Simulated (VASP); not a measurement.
**H4CO2: single point with r2SCAN+D3(BJ)**

H4CO2:

```
CELL_PARAMETERS angstrom
7.42594 0.00000 0.00000
0.00000 7.42594 0.00000
0.00000 0.00000 7.42594
ATOMIC_POSITIONS crystal
O 0.75301 0.54755 0.08344
O 0.12584 0.24963 0.98691
O 0.50124 0.60593 0.39691
O 0.62301 0.48445 0.73500
O 0.12408 0.31504 0.62703
O 0.09516 0.67617 0.48974
O 0.23676 0.62120 0.11589
O 0.78102 0.11143 0.33243
O 0.47893 0.89462 0.84816
O 0.35707 0.13386 0.38205
H 0.67350 0.52881 0.97412
H 0.85496 0.48945 0.04469
H 0.18446 0.35750 0.05828
H 0.15278 0.28252 0.84955
H 0.60639 0.60180 0.30194
H 0.39377 0.58110 0.33788
H 0.61164 0.36795 0.70336
H 0.55876 0.52999 0.62688
H 0.13351 0.43380 0.56688
H 0.24577 0.27470 0.56153
H 0.87938 0.64389 0.64529
H 0.92764 0.87787 0.58619
H 0.20633 0.88983 0.02076
H 0.12926 0.70038 0.87505
H 0.04520 0.08872 0.31181
H 0.95976 0.32801 0.30104
H 0.61103 0.03415 0.67760
H 0.46808 0.85570 0.55553
H 0.45629 0.28242 0.16743
H 0.51602 0.03648 0.21411
C 0.96572 0.73133 0.55427
C 0.20614 0.74160 0.00410
C 0.92764 0.18601 0.31921
C 0.50407 0.92176 0.69071
C 0.44396 0.15318 0.24634
```

- Program: VASP 6.6.1
- Task: single point
- Functional: r2SCAN
- Dispersion: D3(BJ)
- Potentials or basis: VASP PAW PBE potentials, release 64 (O, H, C)
- Cutoff: 580 eV
- k mesh: 1 × 1 × 1
- Occupations: fermi-dirac, width 0.02 eV
- Spin: no spin polarisation

- Pressure: -1.2 GPa
- Largest force: 8.232 eV/Å
- Band gap on the k mesh: 3.73 eV
- Dispersion energy per atom: -0.020 eV

Forces in eV/Å, atoms in the order of the input:
```
O   -3.447  1.047 -0.505
O    1.783  2.744 -0.596
O    4.281  0.264 -0.242
O   -0.560  3.713 -0.089
O    3.440  0.044 -2.191
O    5.151 -1.795 -3.370
O    0.222  1.510 -1.060
O    0.182  1.343  0.229
O   -1.646 -1.540  0.785
O   -1.472  0.976  1.720
H    0.671  0.502  1.176
H    2.732 -1.469 -0.558
H   -1.249 -2.045 -1.754
H   -0.776 -0.458  2.394
H   -2.303 -0.163  1.578
H   -1.812 -0.117 -1.412
H    0.145 -4.643 -0.399
H    0.352  0.812  0.356
H   -0.940  0.137  0.699
H   -2.529 -0.327  1.240
H   -0.101 -0.115 -0.982
H    0.566 -0.430 -1.308
H    0.581 -0.320  0.615
H    1.072  0.274  0.765
H   -0.143  1.006  0.211
H   -0.506  0.451  0.107
H   -0.780 -0.481 -0.962
H   -0.518  0.024  1.636
H   -0.085 -0.672  0.429
H    1.063 -1.131 -1.697
C   -5.486  2.323  5.680
C   -1.933 -1.603 -0.252
C    0.606 -2.766 -0.431
C    2.914  1.981 -1.429
C    0.522  0.925 -0.384
```

Stress tensor (GPa, compression positive):
```
 0.59 -1.81 -1.31
-1.81 -0.95  0.74
-1.31  0.74 -3.35
```

Levels at points of the mesh, in eV from the valence-band top:
```csv
k point,band 47,band 48,band 49,band 50,band 51,band 52,band 53,band 54
"(0.00, 0.00, 0.00)",-0.34,-0.22,-0.02,0.00,3.73,3.90,4.04,4.22
```

Wall time 4.9 min on 1 thread of Intel Xeon 8481C, on a shared host, peak memory 0.54 GiB.

Caveat: the k points lie up to 0.85 Å⁻¹ apart; the PAW data sets were made with another functional, which shifts forces and pressure a little.
